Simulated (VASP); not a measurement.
# NaNb (Pm-3m) in VASP: notebook

Runs on NaNb. Level: PBE. Tasks: single point.

Everything below comes from runs of VASP 6.6.1. Logs are shortened: lines on timing, memory, paths and dates and some standing lists are left out, and cuts for length are marked.

## 1. The cell of the first run

The structure is cubic, space group Pm-3m (No. 221). The conventional cell has a = 3.791 Å, b = 3.791 Å, c = 3.791 Å, α = 90.00°, β = 90.00°, γ = 90.00°. Within 4.3 Å of Na (site symmetry m-3m) lie 8 Nb at 3.28 Å and 6 Na at 3.79 Å. Nb (site symmetry m-3m) has 8 Na at 3.28 Å and 6 Nb at 3.79 Å within 4.3 Å.

## 2. Single point, PBE

The input, INCAR:

```
SYSTEM = NaNb
PREC = Accurate
ENCUT = 500
EDIFF = 1E-6
ISMEAR = 0
SIGMA = 0.1
LREAL = .False.
LASPH = .True.
NELM = 120
ALGO = Normal
ISIF = 2
LWAVE = .False.
LCHARG = .False.
GGA = PE
NBANDS = 17
GGA_COMPAT = .False.
```

The input, KPOINTS:

```
Automatic mesh
0
Gamma
  4 4 4
  0 0 0
```

The input, POSCAR:

```
NaNb
1.0
    3.7907464000      0.0000000000      0.0000000000
    0.0000000000      3.7907464000      0.0000000000
    0.0000000000      0.0000000000      3.7907464000
Na Nb
1 1
Direct
    0.0000000000      0.0000000000      0.0000000000
    0.5000000000      0.5000000000      0.5000000000
```

Potentials or basis: VASP PAW PBE potentials, release 64 (Na_pv, Nb_sv).

The run is started by

```sh
$ cat potpaw_PBE.64/Na_pv/POTCAR potpaw_PBE.64/Nb_sv/POTCAR > POTCAR
$ mpirun -np 1 vasp_std > vasp.out
```

OUTCAR:

```text
SYSTEM = NaNb
   PREC = Accurate
   ENCUT = 500
   EDIFF = 1E-6
   ISMEAR = 0
   LREAL = .False.
   LASPH = .True.
   NELM = 120
   ISIF = 2
   GGA = PE

 ion  position               nearest neighbor table
   1  0.000  0.000  0.000-
   2  0.500  0.500  0.500-

  LATTYP: Found a simple cubic cell.
 ALAT       =     3.7907464000

  Lattice vectors:

 A1 = (   3.7907464000,   0.0000000000,   0.0000000000)
 A2 = (   0.0000000000,   3.7907464000,   0.0000000000)
 A3 = (   0.0000000000,   0.0000000000,   3.7907464000)

Analysis of symmetry for initial positions (statically):
=====================================================================
 Subroutine PRICEL returns:
 Original cell was already a primitive cell.

 Routine SETGRP: Setting up the symmetry group for a
 simple cubic supercell.

 Subroutine GETGRP returns: Found 48 space group operations
 (whereof 48 operations were pure point group operations)
 out of a pool of 48 trial point group operations.

The static configuration has the point symmetry O_h .

Analysis of symmetry for dynamics (positions and initial velocities):
=====================================================================
 Subroutine PRICEL returns:
 Original cell was already a primitive cell.

 Routine SETGRP: Setting up the symmetry group for a
 simple cubic supercell.

 Subroutine GETGRP returns: Found 48 space group operations
 (whereof 48 operations were pure point group operations)
 out of a pool of 48 trial point group operations.

The dynamic configuration has the point symmetry O_h .

 Subroutine INISYM returns: Found 48 space group operations
 (whereof 48 operations are pure point group operations),
 and found     1 'primitive' translations

----------------------------------------------------------------------------------------

                                     Primitive cell

  volume of cell :      54.4721

  direct lattice vectors                    reciprocal lattice vectors
     3.790746400  0.000000000  0.000000000     0.263800290  0.000000000  0.000000000
     0.000000000  3.790746400  0.000000000     0.000000000  0.263800290  0.000000000
     0.000000000  0.000000000  3.790746400     0.000000000  0.000000000  0.263800290

  length of vectors
     3.790746400  3.790746400  3.790746400     0.263800290  0.263800290  0.263800290

  position of ions in fractional coordinates (direct lattice)
     0.000000000  0.000000000  0.000000000
     0.500000000  0.500000000  0.500000000

  ion indices of the primitive-cell ions
   primitive index   ion index
                 1           1
                 2           2

----------------------------------------------------------------------------------------

 KPOINTS: Automatic mesh

Automatic generation of k-mesh.
 Grid dimensions read from file:
 generate k-points for:    4    4    4

 Generating k-lattice:

  Cartesian coordinates                     Fractional coordinates (reciprocal lattice)
     0.065950073  0.000000000  0.000000000     0.250000000  0.000000000  0.000000000
     0.000000000  0.065950073  0.000000000     0.000000000  0.250000000  0.000000000
     0.000000000  0.000000000  0.065950073     0.000000000  0.000000000  0.250000000

  Length of vectors
     0.065950073  0.065950073  0.065950073

  Shift w.r.t. Gamma in fractional coordinates (k-lattice)
     0.000000000  0.000000000  0.000000000

 Subroutine IBZKPT returns following result:
 ===========================================

 Found     10 irreducible k-points:

 Following reciprocal coordinates:
            Coordinates               Weight
  0.000000  0.000000  0.000000      1.000000
  0.250000  0.000000  0.000000      6.000000
  0.500000  0.000000  0.000000      3.000000
  0.250000  0.250000  0.000000     12.000000
  0.500000  0.250000  0.000000     12.000000
  0.500000  0.500000  0.000000      3.000000
  0.250000  0.250000  0.250000      8.000000
  0.500000  0.250000  0.250000     12.000000
  0.500000  0.500000  0.250000      6.000000
  0.500000  0.500000  0.500000      1.000000
   k-points           NKPTS =     10   k-points in BZ     NKDIM =     10   number of bands    NBANDS=     17
   number of dos      NEDOS =    301   number of ions     NIONS =      2
   total plane-waves  NPLWV =  21952
   dimension x,y,z NGX =    28 NGY =   28 NGZ =   28
   dimension x,y,z NGXF=    56 NGYF=   56 NGZF=   56
   ions per type =               1   1
   NGX,Y,Z   is equivalent  to a cutoff of  12.28, 12.28, 12.28 a.u.
   NGXF,Y,Z  is equivalent  to a cutoff of  24.56, 24.56, 24.56 a.u.
 SYSTEM =  NaNb
   PREC   = accura    normal or accurate (medium, high low for compatibility)
   ISTART =      0    job   : 0-new  1-cont  2-samecut
   ICHARG =      2    charge: 1-file 2-atom 10-const
   ISPIN  =      1    spin polarized calculation?
   LNONCOLLINEAR =      F non collinear calculations
   LSORBIT =      F    spin-orbit coupling
   LASPH  =      T    aspherical Exc in radial PAW
   ENCUT  =  500.0 eV  36.75 Ry    6.06 a.u.   6.91  6.91  6.91*2*pi/ulx,y,z
   NELM   =    120;   NELMIN=  2; NELMDL= -5     # of ELM steps
   EDIFF  = 0.1E-05   stopping-criterion for ELM
   LREAL  =      F    real-space projection
   EDIFFG = 0.1E-04   stopping-criterion for IOM
   NSW    =      0    number of steps for IOM
   IBRION =     -1    ionic relax: 0-MD 1-quasi-New 2-CG
   NFREE  =      0    steps in history (QN), initial steepest desc. (CG)
   ISIF   =      2    stress and relaxation
   ISYM   =      2    0-nonsym 1-usesym 2-fastsym
   POTIM  = 0.5000    time-step for ionic-motion
   TEBEG  =    0.0;   TEEND  =   0.0 temperature during run
   PSTRESS=    0.0 pullay stress
   NELECT =      20.0000    total number of electrons
   NUPDOWN=      -1.0000    fix difference up-down
   EMIN   =  10.00;   EMAX   =-10.00  energy-range for DOS
   EFERMI =   0.00;   METHOD = LEGACY
   ISMEAR =     0;   SIGMA  =   0.10  broadening in eV -4-tet -1-fermi 0-gaus
   EFERMI_NEDOS =   21; number of points for ismear=-14 and -15
   IALGO  =     38    algorithm
   IMIX   =      4    mixing-type and parameters
     AMIX     =   0.40;   BMIX     =  1.00
     AMIX_MAG =   1.60;   BMIX_MAG =  1.00
  volume/ion in A,a.u.               =      27.24       183.80
  Fermi-wavevector in a.u.,A,eV,Ry     =   1.172268  2.215265 18.697280  1.374211
  Thomas-Fermi vector in A             =   2.308699
   LORBIT       =      0    0 simple, 1 ext, 2 COOP (PROOUT), +10 PAW based schemes
   GGA     = PE    functional components
   LHFCALC =     F    Hartree Fock is set to
   AEXX    =    0.0000 exact exchange contribution
   IVDW    =     0    specifies the selected vdW correction
   LEPSILON=     F    determine dielectric tensor
   LRPA    =     F    only Hartree local field effects (RPA)
 non-spin polarized calculation
 Gauss-broadening in eV      SIGMA  =   0.10
  energy-cutoff  :      500.00
  volume of cell :       54.47
 maximum number of plane-waves:      1406
 NGX is ok and might be reduce to    28

 number of electron      19.9999984 magnetization

 Free energy of the ion-electron system (eV)
  ---------------------------------------------------
  ext. energy  EPLUGINS =         0.00000000
  ---------------------------------------------------
  free energy    TOTEN  =        -7.92819212 eV

  energy without entropy =       -7.91920499  energy(sigma->0) =       -7.92369855

 E-fermi :   3.4569     XC(G=0):  -9.0243

 val. band max:        3.2263868365   @ k =   0.5000   0.2500   0.0000
 cond. band min:       3.4876116107   @ k =   0.5000   0.5000   0.2500
 fundamental gap:      0.2612247742
 Fermi energy:         3.4569273476

 k-point     1 :       0.0000    0.0000    0.0000
  band No.  band energies     occupation
      1     -52.0975      2.00000
      2     -28.0621      2.00000
      3     -28.0621      2.00000
      4     -28.0621      2.00000
      5     -19.5637      2.00000
      6     -19.5637      2.00000
      7     -19.5637      2.00000
      8      -0.7247      2.00000
      9       2.4732      2.00000
     10       2.4732      2.00000
     11       4.6061      0.00000
     12       4.6061      0.00000
     13       4.6061      0.00000
     14       9.9947      0.00000
     15       9.9947      0.00000
     16       9.9947      0.00000
     17      12.9737      0.00000

 k-point     2 :       0.2500    0.0000    0.0000
  band No.  band energies     occupation
      1     -52.0963      2.00000
      2     -28.0870      2.00000
      3     -28.0600      2.00000
      4     -28.0600      2.00000
      5     -19.5746      2.00000
      6     -19.5634      2.00000
      7     -19.5634      2.00000
      8      -0.0083      2.00000
      9       2.6303      2.00000
     10       2.7376      2.00000
     11       4.1851      0.00000
     12       4.1851      0.00000
     13       4.6524      0.00000
     14       7.3333      0.00000
     15      10.9548      0.00000
     16      10.9548      0.00000
     17      11.9791      0.00000

 k-point     3 :       0.5000    0.0000    0.0000
  band No.  band energies     occupation
      1     -52.0951      2.00000
      2     -28.1117      2.00000
      3     -28.0579      2.00000
      4     -28.0579      2.00000
      5     -19.5855      2.00000
      6     -19.5631      2.00000
      7     -19.5631      2.00000
      8       1.1799      2.00000
      9       2.6521      2.00000
     10       2.8020      2.00000
     11       3.8389      0.00000
     12       3.8389      0.00000
     13       4.6995      0.00000
     14       5.6724      0.00000
     15      11.1474      0.00000
     16      12.1140      0.00000
     17      12.1140      0.00000

 k-point     4 :       0.2500    0.2500    0.0000
  band No.  band energies     occupation
      1     -52.0950      2.00000
      2     -28.0849      2.00000
      3     -28.0848      2.00000
      4     -28.0580      2.00000
      5     -19.5742      2.00000
      6     -19.5723      2.00000
      7     -19.5627      2.00000
      8       0.6753      2.00000
      9       2.7361      2.00000
     10       3.1079      2.00000
     11       3.7105      0.00034
     12       4.2112      0.00000
     13       4.2639      0.00000
     14       7.6682      0.00000
     15       8.4947      0.00000
     16      12.0416      0.00000
     17      12.0546      0.00000

 k-point     5 :       0.5000    0.2500    0.0000
  band No.  band energies     occupation
      1     -52.0938      2.00000
      2     -28.1096      2.00000
      3     -28.0828      2.00000
      4     -28.0560      2.00000
      5     -19.5831      2.00000
      6     -19.5719      2.00000
      7     -19.5620      2.00000
      8       1.8533      2.00000
      9       2.3101      2.00000
     10       3.2264      1.99889
     11       3.8922      0.00000
     12       4.2736      0.00000
     13       4.2908      0.00000
     14       5.6722      0.00000
     15       9.2757      0.00000
     16      10.9081      0.00000
     17      13.5031      0.00000

 k-point     6 :       0.5000    0.5000    0.0000
  band No.  band energies     occupation
      1     -52.0926      2.00000
      2     -28.1075      2.00000
      3     -28.1075      2.00000
      4     -28.0540      2.00000
      5     -19.5808      2.00000
      6     -19.5808      2.00000
      7     -19.5610      2.00000
      8       2.0375      2.00000
      9       2.4664      2.00000
     10       3.9471      0.00000
     11       3.9471      0.00000
     12       4.7307      0.00000
     13       4.7307      0.00000
     14       5.2375      0.00000
     15       6.8760      0.00000
     16      10.1355      0.00000
     17      14.3280      0.00000

 k-point     7 :       0.2500    0.2500    0.2500
  band No.  band energies     occupation
      1     -52.0938      2.00000
      2     -28.0831      2.00000
      3     -28.0825      2.00000
      4     -28.0825      2.00000
      5     -19.5728      2.00000
      6     -19.5721      2.00000
      7     -19.5721      2.00000
      8       1.3194      2.00000
      9       3.1603      1.99997
     10       3.1603      1.99997
     11       3.7991      0.00000
     12       3.7991      0.00000
     13       3.8018      0.00000
     14       8.5904      0.00000
     15       8.5904      0.00000
     16       9.4779      0.00000
     17      13.2491      0.00000

 k-point     8 :       0.5000    0.2500    0.2500
  band No.  band energies     occupation
      1     -52.0926      2.00000
      2     -28.1073      2.00000
      3     -28.0809      2.00000
      4     -28.0802      2.00000
      5     -19.5820      2.00000
      6     -19.5719      2.00000
      7     -19.5709      2.00000
      8       2.3908      2.00000
      9       2.5885      2.00000
     10       3.1187      2.00000
     11       3.5543      0.16865
     12       3.8719      0.00000
     13       5.3014      0.00000
     14       5.7597      0.00000
     15       9.8840      0.00000
     16      10.6264      0.00000
     17      11.3386      0.00000

 k-point     9 :       0.5000    0.5000    0.2500
  band No.  band energies     occupation
      1     -52.0914      2.00000
      2     -28.1049      2.00000
      3     -28.1049      2.00000
      4     -28.0782      2.00000
      5     -19.5808      2.00000
      6     -19.5808      2.00000
      7     -19.5710      2.00000
      8       2.2783      2.00000
      9       3.0149      2.00000
     10       3.0149      2.00000
     11       3.4876      0.66433
     12       5.2608      0.00000
     13       5.9742      0.00000
     14       5.9742      0.00000
     15       6.9264      0.00000
     16      10.1433      0.00000
     17      12.6091      0.00000

 k-point    10 :       0.5000    0.5000    0.5000
  band No.  band energies     occupation
      1     -52.0902      2.00000
      2     -28.1023      2.00000
      3     -28.1023      2.00000
      4     -28.1023      2.00000
      5     -19.5809      2.00000
      6     -19.5809      2.00000
      7     -19.5809      2.00000
      8       2.5478      2.00000
      9       2.5478      2.00000
     10       2.5478      2.00000
     11       5.2845      0.00000
     12       5.2845      0.00000
     13       6.8901      0.00000
     14       6.8901      0.00000
     15       6.8901      0.00000
     16       9.3504      0.00000
     17      10.0690      0.00000

------------------------ aborting loop because EDIFF is reached ----------------------------------------

  FORCE on cell =-STRESS in cart. coord.  units (eV):
  Direction    XX          YY          ZZ          XY          YZ          ZX
  --------------------------------------------------------------------------------------
  -------------------------------------------------------------------------------------
  Total       -3.1218025     -3.1218025     -3.1218025      0.0000000      0.0000000     -0.0000000
  in kB      -91.8209580    -91.8209580    -91.8209580      0.0000000      0.0000000     -0.0000000
  external PRESSURE =     -91.8209580 kB  Pullay stress =       0.0000000 kB

 VOLUME and BASIS-vectors are now :
 -----------------------------------------------------------------------------
  energy-cutoff  :      500.00
  volume of cell :       54.47
      direct lattice vectors                 reciprocal lattice vectors
     3.790746400  0.000000000  0.000000000     0.263800290  0.000000000  0.000000000
     0.000000000  3.790746400  0.000000000     0.000000000  0.263800290  0.000000000
     0.000000000  0.000000000  3.790746400     0.000000000  0.000000000  0.263800290

 POSITION                                       TOTAL-FORCE (eV/Angst)
 -----------------------------------------------------------------------------------
      0.00000      0.00000      0.00000         0.000000      0.000000      0.000000
      1.89537      1.89537      1.89537         0.000000      0.000000      0.000000
 -----------------------------------------------------------------------------------
    total drift:                                0.000000      0.000000      0.000000

  FREE ENERGIE OF THE ION-ELECTRON SYSTEM (eV)
  ---------------------------------------------------
  free  energy   TOTEN  =        -7.9281921162 eV

  energy  without entropy=       -7.9192049895  energy(sigma->0) =       -7.92369855
```

Run time: 16 s. Hardware: 1 thread of Intel Xeon 8481C, shared host; peak memory 0.15 GiB.

Results:

```
Free energy            : -7.9282 eV
Pressure               : -9.2 GPa
Band gap on the k mesh : zero (bands 10 and 11 overlap by 0.46 eV)
```

Levels at points of the mesh, in eV from the Fermi level:
| k point | band 8 | band 9 | band 10 | band 11 | band 12 | band 13 |
| --- | --- | --- | --- | --- | --- | --- |
| (0.00, 0.00, 0.00) | -4.18 | -0.98 | -0.98 | 1.15 | 1.15 | 1.15 |
| (0.50, 0.00, 0.00) | -2.28 | -0.80 | -0.65 | 0.38 | 0.38 | 1.24 |
| (0.50, 0.50, 0.00) | -1.42 | -0.99 | 0.49 | 0.49 | 1.27 | 1.27 |
| (0.50, 0.50, 0.50) | -0.91 | -0.91 | -0.91 | 1.83 | 1.83 | 3.43 |

Caveat: the k points lie up to 0.41 Å⁻¹ apart.

## 3. Single point, PBE

This run uses another cell than the first one, of 20.42 Å³/atom.

The input, INCAR:

```
SYSTEM = NaNb
PREC     = Accurate       ! precision mode
ENCUT    = 500            ! plane-wave cutoff, eV
EDIFF    = 1E-6           ! SCF threshold, eV
ISMEAR   = 0              ! smearing method
SIGMA    = 0.1            ! smearing width, eV
LREAL    = .False.        ! projectors in reciprocal space
LASPH    = .True.         ! aspherical terms in the spheres
NELM     = 120            ! most SCF steps
ALGO     = Normal         ! electronic algorithm
ISIF     = 2              ! what is computed and relaxed
LWAVE    = .False.        ! write WAVECAR
LCHARG   = .False.        ! write CHGCAR
GGA      = PE             ! functional
NBANDS   = 17             ! bands
GGA_COMPAT= .False.
```

The input, KPOINTS:

```
Automatic mesh
0
Gamma
  16 16 16
  0 0 0
```

The input, POSCAR:

```
NaNb
1.0
    3.4437781975      0.0000000000      0.0000000000
    0.0000000000      3.4437781975      0.0000000000
    0.0000000000      0.0000000000      3.4437781975
Na Nb
1 1
Direct
    0.0000000000      0.0000000000      0.0000000000
    0.5000000000      0.5000000000      0.5000000000
```

Potentials or basis: VASP PAW PBE potentials, release 64 (Na_pv, Nb_sv).

The run is started by

```sh
$ cat potpaw_PBE.64/Na_pv/POTCAR potpaw_PBE.64/Nb_sv/POTCAR > POTCAR
$ mpirun -np 1 vasp_std > vasp.out
```

Wall time 70 s (1 thread of Intel Xeon (Emerald Rapids), shared host); peak memory 0.24 GiB.

The run converged. Its results:

```
Free energy            : -8.4492 eV
Pressure               : 0.0 GPa
Band gap on the k mesh : zero (bands 10 and 11 overlap by 1.03 eV)
```

Levels at points of the mesh, in eV from the Fermi level:
```
           k point  band 6  band 7  band 8  band 9  band 10  band 11  band 12  band 13  band 14  band 15
(0.00, 0.00, 0.00)  -23.05  -23.05   -5.05   -1.60    -1.60     1.68     1.68     1.68     7.99     7.99
(0.50, 0.00, 0.00)  -23.06  -23.06   -2.78   -1.08    -0.96     0.50     0.50     1.84     3.41     8.04
(0.50, 0.50, 0.00)  -23.10  -23.05   -2.12   -1.38     0.61     0.61     1.58     1.58     2.70     5.15
(0.50, 0.50, 0.50)  -23.11  -23.11   -1.41   -1.41    -1.41     2.78     2.78     4.20     4.20     4.20
```

The gap in the log of VASP goes by the Fermi energy; the results here count the filled bands.